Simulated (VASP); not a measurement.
# Ge3C3N8 (P-6) in VASP: single point with r2SCAN

Aim: the single point of Ge3C3N8 with r2SCAN.

All numbers are computed with VASP 6.6.1; they aren't measurements. Logs are shortened: lines on timing, memory, paths and dates and some standing lists are left out, and cuts for length are marked.

### Step 1. The cell of the first run

Symmetry: P-6, No. 174, hexagonal system. The conventional cell has a = 7.213 Å, b = 7.213 Å, c = 2.767 Å, α = 90.00°, β = 90.00°, γ = 120.00°. Ge (site symmetry m) has 4 N at 1.78 to 1.88 Å within 2.4 Å. C (site symmetry m) has 4 N at 1.41 to 1.63 Å within 1.9 Å. Within 2.4 Å of N (site symmetry -6) lie 3 Ge at 1.80 Å. Within 2.0 Å of N (site symmetry -6) lie 3 C at 1.47 Å. Within 2.2 Å of N (site symmetry m) lie 2 C at 1.63 Å and 1 Ge at 1.88 Å. N (site symmetry m) has 1 C at 1.41 Å and 2 Ge at 1.78 Å within 1.9 Å.

### Step 2. Single point, r2SCAN

The input, POSCAR:

```
Ge3C3N8
1.0
    7.2127117962     -0.0000000028      0.0000000000
   -3.6063558956      6.2463916471      0.0000000000
    0.0000000000      0.0000000000      2.7673019336
Ge C N
3 3 8
Direct
    0.2293700551      0.8473849500      0.5000000000
    0.1526150500      0.3819851052      0.5000000000
    0.6180148948      0.7706299449      0.5000000000
    0.4340339896      0.2479239987      0.0000000000
    0.8138900091      0.5659660104      0.0000000000
    0.7520760013      0.1861099909      0.0000000000
    0.3333333333      0.6666666667      0.5000000000
    0.6666666667      0.3333333333      0.0000000000
    0.9488184427      0.6135534437      0.5000000000
    0.2932236180      1.0247064503      0.0000000000
    0.7314828323      0.7067763820      0.0000000000
    0.3864465563      0.3352649990      0.5000000000
   -0.0247064503      0.2685171677      0.0000000000
    0.6647350010      0.0511815573      0.5000000000
```

The input, INCAR.step1:

```
  ALGO = Normal
  EDIFF = 1E-4
  ENCUT = 520
  GGA = PE
  ISMEAR = -1
  LASPH = True
  LCHARG = False
  LREAL = False
  LWAVE = True
  NBANDS = 60
  NELM = 100
  PREC = Accurate
  SIGMA = 0.02
```

The input, INCAR.step2:

```
  ALGO = Normal
  EDIFF = 1E-7
  ENCUT = 520
  ISIF = 2
  ISMEAR = -1
  ISTART = 1
  LASPH = True
  LCHARG = False
  LMIXTAU = True
  LREAL = False
  LWAVE = False
  METAGGA = R2SCAN
  NBANDS = 60
  NELM = 100
  PREC = Accurate
  SIGMA = 0.02
```

The input, KPOINTS:

```
k-points
0
Gamma
  6 6 8
```

Potentials or basis: VASP PAW PBE potentials, release 64 (Ge_d, C, N).

On the command line:

```sh
$ cat potpaw_PBE.64/Ge_d/POTCAR potpaw_PBE.64/C/POTCAR potpaw_PBE.64/N/POTCAR > POTCAR
$ cp INCAR.step1 INCAR
$ mpirun -np 1 vasp_std > vasp.out
$ cp INCAR.step2 INCAR
$ mpirun -np 1 vasp_std > vasp.out
```

OUTCAR:

```text
EDIFF = 1E-7
   ENCUT = 520
   ISIF = 2
   ISMEAR = -1
   ISTART = 1
   LASPH = True
   LREAL = False
   METAGGA = R2SCAN
   NELM = 100
   PREC = Accurate

 ion  position               nearest neighbor table
   1  0.229  0.847  0.500-  10 1.78  10 1.78   7 1.80   9 1.88
   2  0.153  0.382  0.500-  13 1.78  13 1.78   7 1.80  12 1.88
   3  0.618  0.771  0.500-  11 1.78  11 1.78   7 1.80  14 1.88
   4  0.434  0.248  0.000-  10 1.41   8 1.47  12 1.63  12 1.63
   5  0.814  0.566  0.000-  11 1.41   8 1.47   9 1.63   9 1.63
   6  0.752  0.186  0.000-  13 1.41   8 1.47  14 1.63  14 1.63
   7  0.333  0.667  0.500-   1 1.80   2 1.80   3 1.80
   8  0.667  0.333  0.000-   6 1.47   5 1.47   4 1.47
   9  0.949  0.614  0.500-   5 1.63   5 1.63   1 1.88
  10  0.293  0.025  0.000-   4 1.41   1 1.78   1 1.78
  11  0.731  0.707  0.000-   5 1.41   3 1.78   3 1.78
  12  0.386  0.335  0.500-   4 1.63   4 1.63   2 1.88
  13  0.975  0.269  0.000-   6 1.41   2 1.78   2 1.78
  14  0.665  0.051  0.500-   6 1.63   6 1.63   3 1.88

  LATTYP: Found a hexagonal cell.
 ALAT       =     7.2127117962
 C/A-ratio  =     0.3836701107

  Lattice vectors:

 A1 = (   7.2127117962,  -0.0000000028,   0.0000000000)
 A2 = (  -3.6063558956,   6.2463916471,   0.0000000000)
 A3 = (   0.0000000000,   0.0000000000,   2.7673019336)

Analysis of symmetry for initial positions (statically):
=====================================================================
 Subroutine PRICEL returns:
 Original cell was already a primitive cell.

 Routine SETGRP: Setting up the symmetry group for a
 hexagonal supercell.

 Subroutine GETGRP returns: Found  6 space group operations
 (whereof  6 operations were pure point group operations)
 out of a pool of 24 trial point group operations.

The static configuration has the point symmetry C_3h.

Analysis of symmetry for dynamics (positions and initial velocities):
=====================================================================
 Subroutine PRICEL returns:
 Original cell was already a primitive cell.

 Routine SETGRP: Setting up the symmetry group for a
 hexagonal supercell.

 Subroutine GETGRP returns: Found  6 space group operations
 (whereof  6 operations were pure point group operations)
 out of a pool of 24 trial point group operations.

The dynamic configuration has the point symmetry C_3h.

 Subroutine INISYM returns: Found  6 space group operations
 (whereof  6 operations are pure point group operations),
 and found     1 'primitive' translations

----------------------------------------------------------------------------------------

                                     Primitive cell

  volume of cell :     124.6764

  direct lattice vectors                    reciprocal lattice vectors
     7.212711796 -0.000000003  0.000000000     0.138644109  0.080046214  0.000000000
    -3.606355896  6.246391647  0.000000000     0.000000000  0.160092427  0.000000000
     0.000000000  0.000000000  2.767301934     0.000000000  0.000000000  0.361362809

  length of vectors
     7.212711796  7.212711796  2.767301934     0.160092427  0.160092427  0.361362809

  position of ions in fractional coordinates (direct lattice)
     0.229370055  0.847384950  0.500000000
     0.152615050  0.381985105  0.500000000
     0.618014895  0.770629945  0.500000000
     0.434033990  0.247923999  0.000000000
     0.813890009  0.565966010  0.000000000
     0.752076001  0.186109991  0.000000000
     0.333333333  0.666666667  0.500000000
     0.666666667  0.333333333  0.000000000
     0.948818443  0.613553444  0.500000000
     0.293223618  0.024706450  0.000000000
     0.731482832  0.706776382  0.000000000
     0.386446556  0.335264999  0.500000000
     0.975293550  0.268517168  0.000000000
     0.664735001  0.051181557  0.500000000

  ion indices of the primitive-cell ions
   primitive index   ion index
                 1           1
                 2           2
                 3           3
                 4           4
                 5           5
                 6           6
                 7           7
                 8           8
                 9           9
                10          10
                11          11
                12          12
                13          13
                14          14

----------------------------------------------------------------------------------------

 KPOINTS: k-points

Automatic generation of k-mesh.
 Grid dimensions read from file:
 generate k-points for:    6    6    8

 Generating k-lattice:

  Cartesian coordinates                     Fractional coordinates (reciprocal lattice)
     0.023107351  0.013341036  0.000000000     0.166666667  0.000000000  0.000000000
     0.000000000  0.026682071  0.000000000    -0.000000000  0.166666667  0.000000000
     0.000000000  0.000000000  0.045170351     0.000000000  0.000000000  0.125000000

  Length of vectors
     0.026682071  0.026682071  0.045170351

  Shift w.r.t. Gamma in fractional coordinates (k-lattice)
     0.000000000  0.000000000  0.000000000

 Subroutine IBZKPT returns following result:
 ===========================================

 Found     40 irreducible k-points:

 Following reciprocal coordinates:
            Coordinates               Weight
  0.000000  0.000000  0.000000      1.000000
  0.166667 -0.000000  0.000000      6.000000
  0.333333 -0.000000  0.000000      6.000000
  0.500000 -0.000000  0.000000      3.000000
  0.166667  0.166667  0.000000      6.000000
  0.333333  0.166667  0.000000      6.000000
[... 16 lines left out ...]
 -0.333333  0.500000 -0.250000     12.000000
  0.333333  0.333333  0.250000      4.000000
 [... further k-points ...]
   k-points           NKPTS =     40   k-points in BZ     NKDIM =     40   number of bands    NBANDS=     60
   number of dos      NEDOS =    301   number of ions     NIONS =     14
   total plane-waves  NPLWV =  69984
   dimension x,y,z NGX =    54 NGY =   54 NGZ =   24
   dimension x,y,z NGXF=   108 NGYF=  108 NGZF=   48
   ions per type =               3   3   8
   NGX,Y,Z   is equivalent  to a cutoff of  12.45, 12.45, 14.42 a.u.
   NGXF,Y,Z  is equivalent  to a cutoff of  24.89, 24.89, 28.84 a.u.
 SYSTEM =  unknown system
   PREC   = accura    normal or accurate (medium, high low for compatibility)
   ISTART =      1    job   : 0-new  1-cont  2-samecut
   ICHARG =      0    charge: 1-file 2-atom 10-const
   ISPIN  =      1    spin polarized calculation?
   LNONCOLLINEAR =      F non collinear calculations
   LSORBIT =      F    spin-orbit coupling
   LASPH  =      T    aspherical Exc in radial PAW
   ENCUT  =  520.0 eV  38.22 Ry    6.18 a.u.  13.41 13.41  5.15*2*pi/ulx,y,z
   NELM   =    100;   NELMIN=  2; NELMDL=  0     # of ELM steps
   EDIFF  = 0.1E-06   stopping-criterion for ELM
   LREAL  =      F    real-space projection
   EDIFFG = 0.1E-05   stopping-criterion for IOM
   NSW    =      0    number of steps for IOM
   IBRION =     -1    ionic relax: 0-MD 1-quasi-New 2-CG
   NFREE  =      0    steps in history (QN), initial steepest desc. (CG)
   ISIF   =      2    stress and relaxation
   ISYM   =      2    0-nonsym 1-usesym 2-fastsym
   POTIM  = 0.5000    time-step for ionic-motion
   TEBEG  =    0.0;   TEEND  =   0.0 temperature during run
   PSTRESS=    0.0 pullay stress
   NELECT =      94.0000    total number of electrons
   NUPDOWN=      -1.0000    fix difference up-down
   EMIN   =  10.00;   EMAX   =-10.00  energy-range for DOS
   EFERMI =   0.00;   METHOD = LEGACY
   ISMEAR =    -1;   SIGMA  =   0.02  broadening in eV -4-tet -1-fermi 0-gaus
   EFERMI_NEDOS =   21; number of points for ismear=-14 and -15
   IALGO  =     38    algorithm
   IMIX   =      4    mixing-type and parameters
     AMIX     =   0.40;   BMIX     =  1.00
     AMIX_MAG =   1.60;   BMIX_MAG =  1.00
  volume/ion in A,a.u.               =       8.91        60.10
  Fermi-wavevector in a.u.,A,eV,Ry     =   1.490011  2.815712 30.206721  2.220131
  Thomas-Fermi vector in A             =   2.602847
   LORBIT       =      0    0 simple, 1 ext, 2 COOP (PROOUT), +10 PAW based schemes
   METAGGA = R2SCAN    functional components
   LHFCALC =     F    Hartree Fock is set to
   AEXX    =    0.0000 exact exchange contribution
   IVDW    =     0    specifies the selected vdW correction
   LEPSILON=     F    determine dielectric tensor
   LRPA    =     F    only Hartree local field effects (RPA)
 non-spin polarized calculation
  energy-cutoff  :      520.00
  volume of cell :      124.68
 maximum number of plane-waves:      3390
 NGX is ok and might be reduce to    54
   NGX = 27   NGY = 27   NGZ = 11

 number of electron      94.0000009 magnetization

 Free energy of the ion-electron system (eV)
  ---------------------------------------------------
  ext. energy  EPLUGINS =         0.00000000
  ---------------------------------------------------
  free energy    TOTEN  =      -137.77225299 eV

  energy without entropy =     -137.77225299  energy(sigma->0) =     -137.77225299

 E-fermi :   7.0757     XC(G=0): -12.7630

 val. band max:        6.6165774869   @ k =   0.3333   0.3333   0.0000
 cond. band min:       8.7670346197   @ k =   0.0000   0.0000   0.0000
 fundamental gap:      2.1504571327
 Fermi energy:         7.0756645145

 k-point     1 :       0.0000    0.0000    0.0000
  band No.  band energies     occupation
      1     -19.0771      2.00000
      2     -19.0500      2.00000
      3     -19.0500      2.00000
      4     -18.8673      2.00000
      5     -18.8029      2.00000
      6     -18.7991      2.00000
[... 1477 lines left out ...]
     58      14.7712      0.00000
     59      15.3932      0.00000

 [... further k-points ...]

 [bands above 59 left out]

------------------------ aborting loop because EDIFF is reached ----------------------------------------

  FORCE on cell =-STRESS in cart. coord.  units (eV):
  Direction    XX          YY          ZZ          XY          YZ          ZX
  --------------------------------------------------------------------------------------
  -------------------------------------------------------------------------------------
  Total        0.7118512      0.7118512      0.4766142      0.0000252     -0.0000000     -0.0000000
  in kB        9.1477745      9.1477745      6.1248184      0.0003243     -0.0000000     -0.0000000
  external PRESSURE =       8.1401224 kB  Pullay stress =       0.0000000 kB

 VOLUME and BASIS-vectors are now :
 -----------------------------------------------------------------------------
  energy-cutoff  :      520.00
  volume of cell :      124.68
      direct lattice vectors                 reciprocal lattice vectors
     7.212711796 -0.000000003  0.000000000     0.138644109  0.080046214  0.000000000
    -3.606355896  6.246391647  0.000000000     0.000000000  0.160092427  0.000000000
     0.000000000  0.000000000  2.767301934     0.000000000  0.000000000  0.361362809

 POSITION                                       TOTAL-FORCE (eV/Angst)
 -----------------------------------------------------------------------------------
     -1.40159      5.29310      1.38365        -0.006292     -0.005041     -0.000000
     -0.27681      2.38603      1.38365         0.007511     -0.002928      0.000000
      1.67840      4.81366      1.38365        -0.001220      0.007969      0.000000
      2.23646      1.54863      0.00000        -0.025701      0.048672      0.000000
      3.82928      3.53525      0.00000         0.055002     -0.002078      0.000000
      4.75333      1.16252      0.00000        -0.029301     -0.046594     -0.000000
      0.00000      4.16426      1.38365        -0.000000      0.000000      0.000000
      3.60636      2.08213      0.00000        -0.000000      0.000000      0.000000
      4.63086      3.83250      1.38365         0.000367     -0.017404      0.000000
      2.02584      0.15433      0.00000        -0.017775     -0.016262     -0.000000
      2.72709      4.41480      0.00000        -0.005195      0.023525     -0.000000
      1.57824      2.09420      1.38365         0.014889      0.009019     -0.000000
      6.06614      1.67726      0.00000         0.022971     -0.007263      0.000000
      4.60996      0.31970      1.38365        -0.015255      0.008384      0.000000
 -----------------------------------------------------------------------------------
    total drift:                                0.000118      0.000237     -0.000000

  FREE ENERGIE OF THE ION-ELECTRON SYSTEM (eV)
  ---------------------------------------------------
  free  energy   TOTEN  =      -137.7722529893 eV

  energy  without entropy=     -137.7722529893  energy(sigma->0) =     -137.77225299
```

It took 17 min on 1 thread of Intel Xeon Platinum 8488C (Sapphire Rapids), shared host; peak memory 0.42 GiB.

Results:

| Item | Value |
| --- | --- |
| Free energy | -137.7723 eV |
| Pressure | 0.8 GPa |
| Largest force | 0.055 eV/Å |
| Band gap on the k mesh | 2.15 eV (least direct gap 2.19 eV) |

Forces in eV/Å, atoms in the order of the input:
```
Ge  -0.006 -0.005  0.000
Ge   0.008 -0.003  0.000
Ge  -0.001  0.008  0.000
C   -0.026  0.049  0.000
C    0.055 -0.002  0.000
C   -0.029 -0.047  0.000
N    0.000  0.000  0.000
N    0.000  0.000  0.000
N    0.000 -0.017  0.000
N   -0.018 -0.016  0.000
N   -0.005  0.024  0.000
N    0.015  0.009  0.000
N    0.023 -0.007  0.000
N   -0.015  0.008  0.000
```

Caveat: the PAW data sets were made with another functional, which shifts forces and pressure a little. A k mesh can miss the band edges.
